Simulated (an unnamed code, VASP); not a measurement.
**BaS in VASP and in the unnamed code**

POSCAR

```
BaS
1.0
    3.7198956453      0.0000000000      0.0000000000
    0.0000000000      3.7198956453      0.0000000000
    0.0000000000      0.0000000000      3.7198956453
Ba S
1 1
Direct
    0.0000000000      0.0000000000      0.0000000000
    0.5000000000      0.5000000000      0.5000000000
```

File INCAR.step1:

```
SYSTEM = BaS
ALGO = Normal
EDIFF = 1E-4
ENCUT = 520
GGA = PE
ISMEAR = 0
LASPH = .True.
LCHARG = .False.
LREAL = .False.
LWAVE = .True.
NBANDS = 15
NELM = 100
PREC = Accurate
SIGMA = 0.01
```

Contents of INCAR.step2:

```
SYSTEM = BaS
ALGO = Normal
EDIFF = 1E-6
ENCUT = 520
ISIF = 2
ISMEAR = 0
ISTART = 1
LASPH = .True.
LCHARG = .False.
LMIXTAU = .True.
LREAL = .False.
LWAVE = .False.
METAGGA = R2SCAN
NBANDS = 15
NELM = 100
PREC = Accurate
SIGMA = 0.01
```

The input KPOINTS:

```
k-points
0
Gamma
  6 6 6
  0 0 0
```

Input for the unnamed code:

```yaml
crystal:
  lattice:
    - [3.7198956453, 0.0, 0.0]
    - [0.0, 3.7198956453, 0.0]
    - [0.0, 0.0, 3.7198956453]
  atoms:
    - { symbol: Ba, position: [0.0, 0.0, 0.0] }
    - { symbol: S, position: [0.5, 0.5, 0.5] }
kpoints:
  mp_grid: { grid: [6, 6, 6] }
  band_path:
    path: [[0.0, 0.0, 0.0], [0.0, 0.5, 0.0], [0.5, 0.5, 0.0], [0.5, 0.5, 0.5]]
    npoints: 1
hamiltonian:
  xc: r2scan
scf:
  occupations: { method: fixed }
  n_extra_bands: 4
output:
  forces: true
  stress: true
  eigenvalues: true
```

Change from the starting cell: hydrostatic strain -3.0%.

Alike in both runs: task single point; functional r2SCAN; k mesh 6 × 6 × 6; no spin polarisation.

|  | VASP | unnamed code |
| --- | --- | --- |
| version | VASP 6.6.1 | unnamed code |
| potentials or method | VASP PAW PBE potentials, release 64 (Ba_sv, S) | plane waves, PAW |
| plane-wave cutoff (eV) | 520 | 500 |
| occupations | gaussian, width 0.01 eV | fixed |
| valence electrons in the cell | 16 | 16 |

|  | VASP | unnamed code | unnamed code less VASP |
| --- | --- | --- | --- |
| gap on the k mesh at the Fermi level (eV) | 1.65 | 1.79 | +0.140 |
| pressure (GPa) | 6.9 | 5.5 | -1.37 |

VASP's potentials were made for PBE, not for r2SCAN.

Spin-orbit coupling is off throughout.

Time and hardware:

|  | VASP | unnamed code |
| --- | --- | --- |
| wall time | not given | 0.67 s |
| run on | 1 core | 4 threads |
| processor | Intel Xeon Platinum 8488C (Sapphire Rapids) | not recorded |
| launch command | `mpirun -np 1 vasp_std > vasp.out` | `dft run input.yaml --threads 4 --pin off --max-ram 3686MiB --backend cpu --events-out ev --progress --plain --runs-dir out` |

Each run was timed once on a shared host, so it is rough. A run may also have computed things that aren't shown. The unnamed code was a development build. These times show the scale of the cost.
